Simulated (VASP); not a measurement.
## NaScSe2: single point with PBEsol

Crystal: NaScSe2.

```xyz
16
Lattice="7.9286 0.0000 0.0000 0.0000 7.9286 0.0000 0.0000 0.0000 5.3729" Properties=species:S:1:pos:R:3 pbc="T T T"
Na    0.0489   -0.0565    0.0117
Na   -0.0802    3.9567   -0.0219
Na    3.9656   -0.0813   -0.0138
Na    3.8593    3.9626   -0.0332
Se   -0.0196   -0.0516    2.6737
Se    1.9506    1.9964   -0.0016
Se    0.0353    3.9837    2.6999
Se    1.9991    5.9873   -0.0093
Se    4.0094   -0.0030    2.7032
Se    5.9762    1.9626    0.0123
Se    3.9718    3.9555    2.6767
Se    6.0176    5.9354   -0.0157
Sc    1.9506    1.9571    2.7322
Sc    1.9743    5.9292    2.6709
Sc    6.0245    2.0133    2.5927
Sc    5.9150    6.0556    2.6651
```

- Program: VASP 6.6.1
- Task: single point
- Functional: PBEsol
- Potentials or basis: VASP PAW PBE potentials, release 64 (Na_pv, Se, Sc_sv)
- Cutoff: 520 eV
- k mesh: 2 × 2 × 2
- Occupations: fermi-dirac, width 0.02 eV
- Spin: no spin polarisation

The pressure is 1.0 GPa. The largest force is 0.398 eV/Å and the band gap on the k mesh is zero (bands 60 and 61 overlap by 0.03 eV).

Forces in eV/Å, atoms in the order of the input:
```
Na  -0.113  0.219 -0.144
Na   0.318  0.023  0.187
Na   0.117  0.300  0.166
Na   0.372  0.004  0.142
Se   0.203  0.270  0.150
Se   0.050 -0.174  0.027
Se  -0.004 -0.168 -0.201
Se  -0.134 -0.169 -0.011
Se  -0.199  0.104 -0.172
Se  -0.267 -0.063 -0.116
Se  -0.007 -0.023 -0.114
Se  -0.324 -0.109  0.040
Sc   0.165  0.140 -0.055
Sc   0.126 -0.184 -0.014
Sc  -0.182  0.105  0.105
Sc  -0.120 -0.276  0.010
```

Stress tensor (GPa, compression positive):
```
 0.08 -0.02 -0.04
-0.02  0.12 -0.02
-0.04 -0.02  2.79
```

Levels at points of the mesh, in eV from the Fermi level:
```csv
k point,band 58,band 59,band 60,band 61,band 62,band 63
"(0.00, 0.00, 0.00)",-0.19,-0.07,0.02,0.04,0.57,0.58
"(0.50, 0.00, 0.00)",-0.91,-0.30,-0.24,0.90,1.03,1.08
"(0.00, 0.50, 0.00)",-0.90,-0.28,-0.25,0.91,1.04,1.09
"(0.50, 0.50, 0.00)",-0.77,-0.74,-0.72,0.94,0.98,0.99
"(0.00, 0.00, 0.50)",-0.71,-0.45,-0.44,-0.01,1.26,2.02
"(0.50, 0.00, 0.50)",-0.78,-0.71,-0.59,0.90,1.05,2.12
"(0.00, 0.50, 0.50)",-0.80,-0.69,-0.61,0.91,1.05,2.11
"(0.50, 0.50, 0.50)",-0.45,-0.43,-0.40,1.63,1.71,1.80
```

Run time: 11 min on 1 thread of Intel Xeon 8259CL, with other jobs on the host, peak memory 0.43 GiB.

Caveat: the k points lie up to 0.58 Å⁻¹ apart; the atoms stand as in a frame of molecular dynamics; semilocal functionals underestimate gaps, and a narrow one can read as zero; the PAW data sets were made with another functional, which shifts forces and pressure a little.
